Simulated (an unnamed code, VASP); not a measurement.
**One calculation of I, two programs**

Contents of INCAR:

```
SYSTEM = I
  PREC = Accurate
  ENCUT = 520
  EDIFF = 1E-7
  ISMEAR = 0
  SIGMA = 0.1
  LREAL = .False.
  LASPH = .True.
  NELM = 60
  ALGO = Normal
  ISIF = 2
  LWAVE = .False.
  LCHARG = .False.
  GGA = PS
  NBANDS = 10
```

KPOINTS

```
Automatic mesh
0
Gamma
  12 12 18
  0 0 0
```

POSCAR

```
I
1.0
    2.5914487896     -3.5897921185     -0.0602857313
    2.5914487896      3.5897921185     -0.0602857313
   -1.7113346113      0.0000000000      2.3085153620
I
1
Direct
    0.5000000000      0.5000000000      0.5000000000
```

Input for the unnamed code:

```yaml
crystal:
  lattice:
    - [2.5914487896, -3.5897921185, -0.0602857313]
    - [2.5914487896, 3.5897921185, -0.0602857313]
    - [-1.7113346113, 0.0, 2.308515362]
  atoms:
    - { symbol: I, position: [0.5, 0.5, 0.5] }
basis:
  ecutwfc: 420
kpoints:
  mp_grid: { grid: [12, 12, 18] }
hamiltonian:
  xc: pbesol
scf:
  occupations: { method: gaussian, width: 0.1 }
output:
  forces: true
  stress: true
  eigenvalues: true
  populations: true
```

Alike in both runs: task single point; functional PBEsol; k mesh 12 × 12 × 18; occupations gaussian, width 0.1 eV; no spin polarisation.

```csv
,VASP,unnamed code
version,VASP 6.6.1,unnamed code
potentials or method,"VASP PAW PBE potentials, release 64 (I)","scalar-relativistic, plane waves, PAW"
plane-wave cutoff (eV),520,420
valence electrons in the cell,7,17
```

The unnamed code gave:

* gap on the k mesh at the Fermi level (eV): none
* pressure (GPa): 0.4
* traceless stress, the component that is largest in VASP (GPa): -1.85

Problem. What did VASP give for the same quantities?

Solution. gap on the k mesh at the Fermi level (eV): none; pressure (GPa): 0.4; traceless stress, the component that is largest in VASP (GPa): -1.82.

VASP's potentials were made for PBE, not for PBEsol. A gap of «none» marks a metal or a gap that the smearing closes. VASP's potentials hold 7 valence electrons a cell and the unnamed code's 17, so a difference there can come from the potentials and not from the codes.

Neither program's run includes spin-orbit coupling.
